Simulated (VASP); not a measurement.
# Ir4F in VASP: single point with r2SCAN

Aim: the single point of Ir4F with r2SCAN.

Program: VASP 6.6.1. These are calculated values, not measurements. Logs are shortened: lines on timing, memory, paths and dates and some standing lists are left out, and cuts for length are marked.

### Step 1. The cell of the first run

The cell holds a slab with vacuum, 5 atoms: a = 2.718 Å, b = 2.718 Å, c = 24.766 Å, α = 90.00°, β = 90.00°, γ = 90.00°.

### Step 2. Single point, r2SCAN

Contents of POSCAR:

```
Ir4F
1.0
    2.7182807111      0.0000000000      0.0000000000
    0.0000000000      2.7182807111      0.0000000000
    0.0000000000      0.0000000000     24.7663441720
Ir F
4 1
Direct
    0.5000000000      0.5000000000      0.3432076991
    0.0000000000      0.0000000000      0.4208176488
    0.5000000000      0.5000000000      0.4989389497
    0.0000000000      0.0000000000      0.5725799416
    0.2500000000      0.2500000000      0.6409863399
```

Contents of INCAR.step1:

```
  PREC = Accurate
  ENCUT = 520
  ISMEAR = 0
  SIGMA = 0.1
  LREAL = False
  LASPH = True
  NELM = 100
  LDIPOL = True
  IDIPOL = 3
  DIPOL = 0.5 0.5 0.495
  NBANDS = 30
  GGA = PE
  ALGO = Normal
  EDIFF = 1E-4
  LWAVE = True
  LCHARG = False
```

Contents of INCAR.step2:

```
  PREC = Accurate
  ENCUT = 520
  EDIFF = 1E-7
  ISMEAR = 0
  SIGMA = 0.1
  LREAL = False
  LASPH = True
  NELM = 100
  ALGO = Normal
  ISIF = 2
  LWAVE = False
  LCHARG = False
  LDIPOL = True
  IDIPOL = 3
  DIPOL = 0.5 0.5 0.495
  METAGGA = R2SCAN
  LMIXTAU = True
  NBANDS = 30
  ISTART = 1
```

Contents of KPOINTS:

```
regular mesh
0
Gamma
  11 11 1
```

Potentials or basis: VASP PAW PBE potentials, release 64 (Ir, F).

Run with:

```sh
$ cat potpaw_PBE.64/Ir/POTCAR potpaw_PBE.64/F/POTCAR > POTCAR
$ cp INCAR.step1 INCAR
$ mpirun -np 1 vasp_std > vasp.out
$ cp INCAR.step2 INCAR
$ mpirun -np 1 vasp_std > vasp.out
```

OUTCAR:

```text
PREC = Accurate
   ENCUT = 520
   EDIFF = 1E-7
   ISMEAR = 0
   LREAL = False
   LASPH = True
   NELM = 100
   ISIF = 2
   METAGGA = R2SCAN
   ISTART = 1

 ion  position               nearest neighbor table
   1  0.500  0.500  0.343-   2 2.72   2 2.72   2 2.72   2 2.72
   2  0.000  0.000  0.421-   1 2.72   1 2.72   1 2.72   1 2.72   3 2.73   3 2.73   3 2.73   3 2.73

   3  0.500  0.500  0.499-   4 2.65   4 2.65   4 2.65   4 2.65   2 2.73   2 2.73   2 2.73   2 2.73

   4  0.000  0.000  0.573-   5 1.95   3 2.65   3 2.65   3 2.65   3 2.65
   5  0.250  0.250  0.641-   4 1.95

  LATTYP: Found a simple tetragonal cell.
 ALAT       =     2.7182807111
 C/A-ratio  =     9.1110325990

  Lattice vectors:

 A1 = (   2.7182807111,   0.0000000000,   0.0000000000)
 A2 = (   0.0000000000,   2.7182807111,   0.0000000000)
 A3 = (   0.0000000000,   0.0000000000,  24.7663441720)

Analysis of symmetry for initial positions (statically):
=====================================================================
 Subroutine PRICEL returns:
 Original cell was already a primitive cell.

 Routine SETGRP: Setting up the symmetry group for a
 simple tetragonal supercell.

 Subroutine GETGRP returns: Found  2 space group operations
 (whereof  2 operations were pure point group operations)
 out of a pool of 16 trial point group operations.

The static configuration has the point symmetry C_1h.

Analysis of symmetry for dynamics (positions and initial velocities):
=====================================================================
 Subroutine PRICEL returns:
 Original cell was already a primitive cell.

 Routine SETGRP: Setting up the symmetry group for a
 simple tetragonal supercell.

 Subroutine GETGRP returns: Found  2 space group operations
 (whereof  2 operations were pure point group operations)
 out of a pool of 16 trial point group operations.

The dynamic configuration has the point symmetry C_1h.

 Subroutine INISYM returns: Found  2 space group operations
 (whereof  2 operations are pure point group operations),
 and found     1 'primitive' translations

----------------------------------------------------------------------------------------

                                     Primitive cell

  volume of cell :     182.9998

  direct lattice vectors                    reciprocal lattice vectors
     2.718280711  0.000000000  0.000000000     0.367879592  0.000000000  0.000000000
     0.000000000  2.718280711  0.000000000     0.000000000  0.367879592  0.000000000
     0.000000000  0.000000000 24.766344172     0.000000000  0.000000000  0.040377376

  length of vectors
     2.718280711  2.718280711 24.766344172     0.367879592  0.367879592  0.040377376

  position of ions in fractional coordinates (direct lattice)
     0.500000000  0.500000000  0.343207699
     0.000000000  0.000000000  0.420817649
     0.500000000  0.500000000  0.498938950
     0.000000000  0.000000000  0.572579942
     0.250000000  0.250000000  0.640986340

  ion indices of the primitive-cell ions
   primitive index   ion index
                 1           1
                 2           2
                 3           3
                 4           4
                 5           5

----------------------------------------------------------------------------------------

 KPOINTS: regular mesh

Automatic generation of k-mesh.
 Grid dimensions read from file:
 generate k-points for:   11   11    1

 Generating k-lattice:

  Cartesian coordinates                     Fractional coordinates (reciprocal lattice)
     0.033443599  0.000000000  0.000000000     0.090909091  0.000000000  0.000000000
     0.000000000  0.033443599  0.000000000     0.000000000  0.090909091  0.000000000
     0.000000000  0.000000000  0.040377376     0.000000000  0.000000000  1.000000000

  Length of vectors
     0.033443599  0.033443599  0.040377376

  Shift w.r.t. Gamma in fractional coordinates (k-lattice)
     0.000000000  0.000000000  0.000000000

 Subroutine IBZKPT returns following result:
 ===========================================

 Found     36 irreducible k-points:

 Following reciprocal coordinates:
            Coordinates               Weight
  0.000000  0.000000  0.000000      1.000000
  0.090909  0.000000  0.000000      4.000000
  0.181818  0.000000  0.000000      4.000000
  0.272727  0.000000  0.000000      4.000000
  0.363636  0.000000  0.000000      4.000000
  0.454545  0.000000  0.000000      4.000000
[... 16 lines left out ...]
  0.454545  0.181818  0.000000      4.000000
 -0.181818  0.454545  0.000000      4.000000
 [... further k-points ...]
   k-points           NKPTS =     36   k-points in BZ     NKDIM =     36   number of bands    NBANDS=     30
   number of dos      NEDOS =    301   number of ions     NIONS =      5
   total plane-waves  NPLWV =  76800
   dimension x,y,z NGX =    20 NGY =   20 NGZ =  192
   dimension x,y,z NGXF=    40 NGYF=   40 NGZF=  384
   ions per type =               4   1
   NGX,Y,Z   is equivalent  to a cutoff of  12.23, 12.23, 12.89 a.u.
   NGXF,Y,Z  is equivalent  to a cutoff of  24.46, 24.46, 25.78 a.u.
 SYSTEM =  unknown system
   PREC   = accura    normal or accurate (medium, high low for compatibility)
   ISTART =      1    job   : 0-new  1-cont  2-samecut
   ICHARG =      0    charge: 1-file 2-atom 10-const
   ISPIN  =      1    spin polarized calculation?
   LNONCOLLINEAR =      F non collinear calculations
   LSORBIT =      F    spin-orbit coupling
   LASPH  =      T    aspherical Exc in radial PAW
   ENCUT  =  520.0 eV  38.22 Ry    6.18 a.u.   5.05  5.05 46.05*2*pi/ulx,y,z
   NELM   =    100;   NELMIN=  2; NELMDL=  0     # of ELM steps
   EDIFF  = 0.1E-06   stopping-criterion for ELM
   LREAL  =      F    real-space projection
   EDIFFG = 0.1E-05   stopping-criterion for IOM
   NSW    =      0    number of steps for IOM
   IBRION =     -1    ionic relax: 0-MD 1-quasi-New 2-CG
   NFREE  =      0    steps in history (QN), initial steepest desc. (CG)
   ISIF   =      2    stress and relaxation
   ISYM   =      2    0-nonsym 1-usesym 2-fastsym
   POTIM  = 0.5000    time-step for ionic-motion
   TEBEG  =    0.0;   TEEND  =   0.0 temperature during run
   PSTRESS=    0.0 pullay stress
   NELECT =      43.0000    total number of electrons
   NUPDOWN=      -1.0000    fix difference up-down
   EMIN   =  10.00;   EMAX   =-10.00  energy-range for DOS
   EFERMI =   0.00;   METHOD = LEGACY
   ISMEAR =     0;   SIGMA  =   0.10  broadening in eV -4-tet -1-fermi 0-gaus
   EFERMI_NEDOS =   21; number of points for ismear=-14 and -15
   IALGO  =     38    algorithm
   IMIX   =      4    mixing-type and parameters
     AMIX     =   0.40;   BMIX     =  1.00
     AMIX_MAG =   1.60;   BMIX_MAG =  1.00
  volume/ion in A,a.u.               =      36.60       246.99
  Fermi-wavevector in a.u.,A,eV,Ry     =   1.010216  1.909031 13.885234  1.020536
  Thomas-Fermi vector in A             =   2.143191
   LORBIT       =      0    0 simple, 1 ext, 2 COOP (PROOUT), +10 PAW based schemes
   METAGGA = R2SCAN    functional components
   LHFCALC =     F    Hartree Fock is set to
   AEXX    =    0.0000 exact exchange contribution
   IVDW    =     0    specifies the selected vdW correction
   LEPSILON=     F    determine dielectric tensor
   LRPA    =     F    only Hartree local field effects (RPA)
 non-spin polarized calculation
 Gauss-broadening in eV      SIGMA  =   0.10
  energy-cutoff  :      520.00
  volume of cell :      183.00
 maximum number of plane-waves:      4964
   NGX = 11   NGY = 11   NGZ = 93

 number of electron      42.9999992 magnetization

 dipolmoment           0.000000      0.000000      0.115768 electrons x Angstroem

 Free energy of the ion-electron system (eV)
  ---------------------------------------------------
  ext. energy  EPLUGINS =         0.00000000
  ---------------------------------------------------
  free energy    TOTEN  =      -211.77239959 eV

  energy without entropy =     -211.74666527  energy(sigma->0) =     -211.75953243

 E-fermi :  -1.4424     XC(G=0):  -5.8582

 val. band max:       -1.4426960587   @ k =  -0.3636   0.3636   0.0000
 cond. band min:      -1.4283142579   @ k =  -0.1818   0.3636   0.0000
 fundamental gap:      0.0143818008
 Fermi energy:        -1.4424131222

 k-point     1 :       0.0000    0.0000    0.0000
  band No.  band energies     occupation
      1     -25.6172      2.00000
      2     -12.2280      2.00000
      3     -10.2197      2.00000
      4      -9.3397      2.00000
      5      -8.8806      2.00000
      6      -8.5395      2.00000
[... 22 lines left out ...]
     29       4.1188      0.00000
     30       4.4249      0.00000

 k-point     2 :       0.0909    0.0000    0.0000
  band No.  band energies     occupation
      1     -25.5960      2.00000
      2     -11.9933      2.00000
      3     -10.0281      2.00000
      4      -9.1630      2.00000
      5      -8.7055      2.00000
      6      -8.3552      2.00000
[... 22 lines left out ...]
     29       4.3736      0.00000
     30       4.7370      0.00000

 k-point     3 :       0.1818    0.0000    0.0000
  band No.  band energies     occupation
      1     -25.5389      2.00000
      2     -11.3512      2.00000
      3      -9.6083      2.00000
      4      -8.8276      2.00000
      5      -8.1223      2.00000
      6      -8.0632      2.00000
[... 22 lines left out ...]
     29       4.9340      0.00000
     30       5.6564      0.00000

 k-point     4 :       0.2727    0.0000    0.0000
  band No.  band energies     occupation
      1     -25.4632      2.00000
      2     -10.4990      2.00000
      3      -9.3217      2.00000
      4      -8.5663      2.00000
      5      -7.9073      2.00000
      6      -7.3831      2.00000
[... 616 lines left out ...]
     29       5.5433      0.00000
     30       7.1464      0.00000

 k-point    23 :       0.4545    0.1818    0.0000
  band No.  band energies     occupation
      1     -25.2815      2.00000
      2      -8.7768      2.00000
      3      -8.7065      2.00000
      4      -8.0622      2.00000
      5      -7.7666      2.00000
      6      -7.2257      2.00000
[... 22 lines left out ...]
     29       4.6877      0.00000
     30       6.6822      0.00000

 k-point    24 :      -0.1818    0.4545    0.0000
  band No.  band energies     occupation
      1     -25.2814      2.00000
      2      -8.7986      2.00000
      3      -8.6890      2.00000
      4      -8.0479      2.00000
      5      -7.7641      2.00000
      6      -7.2582      2.00000
[... 22 lines left out ...]
     29       4.6887      0.00000
     30       6.7419      0.00000

 [... further k-points ...]

------------------------ aborting loop because EDIFF is reached ----------------------------------------

 vacuum level on the upper side and lower side of the slab       (xc-potential included)         1.373        -1.401

  FORCE on cell =-STRESS in cart. coord.  units (eV):
  Direction    XX          YY          ZZ          XY          YZ          ZX
  --------------------------------------------------------------------------------------
  -------------------------------------------------------------------------------------
  Total       -1.5747921     -1.5747921     -0.3018362      0.2578949     -0.0204830     -0.0204763
  in kB      -13.7874290    -13.7874290     -2.6425995      2.2578903     -0.1793307     -0.1792718
  external PRESSURE =     -10.0724858 kB  Pullay stress =       0.0000000 kB

 VOLUME and BASIS-vectors are now :
 -----------------------------------------------------------------------------
  energy-cutoff  :      520.00
  volume of cell :      183.00
      direct lattice vectors                 reciprocal lattice vectors
     2.718280711  0.000000000  0.000000000     0.367879592  0.000000000  0.000000000
     0.000000000  2.718280711  0.000000000     0.000000000  0.367879592  0.000000000
     0.000000000  0.000000000 24.766344172     0.000000000  0.000000000  0.040377376

 POSITION                                       TOTAL-FORCE (eV/Angst)
 -----------------------------------------------------------------------------------
      1.35914      1.35914      8.50000         0.008044      0.008044      0.973144
      0.00000      0.00000     10.42211        -0.173081     -0.173081     -1.084417
      1.35914      1.35914     12.35689         0.246139      0.246139     -0.448557
      0.00000      0.00000     14.18071         0.023388      0.023388      0.335421
      0.67957      0.67957     15.87489        -0.104490     -0.104490      0.224409
 -----------------------------------------------------------------------------------
    total drift:                               -0.000094     -0.000094     -0.003673

  FREE ENERGIE OF THE ION-ELECTRON SYSTEM (eV)
  ---------------------------------------------------
  free  energy   TOTEN  =      -211.7723995884 eV

  energy  without entropy=     -211.7466652664  energy(sigma->0) =     -211.75953243

 vacuum level on the upper side and lower side of the slab         7.013         4.181
```

It took 19 min on 1 thread of AMD EPYC 7R13 (Zen 3), shared host; peak memory 0.38 GiB.

Results:

```
Free energy            : -211.7724 eV
Largest force          : 1.112 eV/Å
Band gap on the k mesh : zero (an odd number of electrons rules out a gap without spin polarisation)
```

Forces in eV/Å, atoms in the order of the input:
```
Ir   0.008  0.008  0.973
Ir  -0.173 -0.173 -1.084
Ir   0.246  0.246 -0.449
Ir   0.023  0.023  0.335
F   -0.104 -0.104  0.224
```

Levels at points of the mesh, in eV from the Fermi level:
```tsv
k point	band 18	band 19	band 20	band 21	band 22	band 23	band 24	band 25	band 26	band 27
(0.00, 0.00, 0.00)	-1.82	-1.23	-0.88	-0.36	-0.32	-0.08	0.50	0.94	0.98	1.10
```

Caveat: the PAW data sets were made with another functional, which shifts forces and pressure a little; spin-orbit coupling is left out, which moves the levels of the heavy elements.
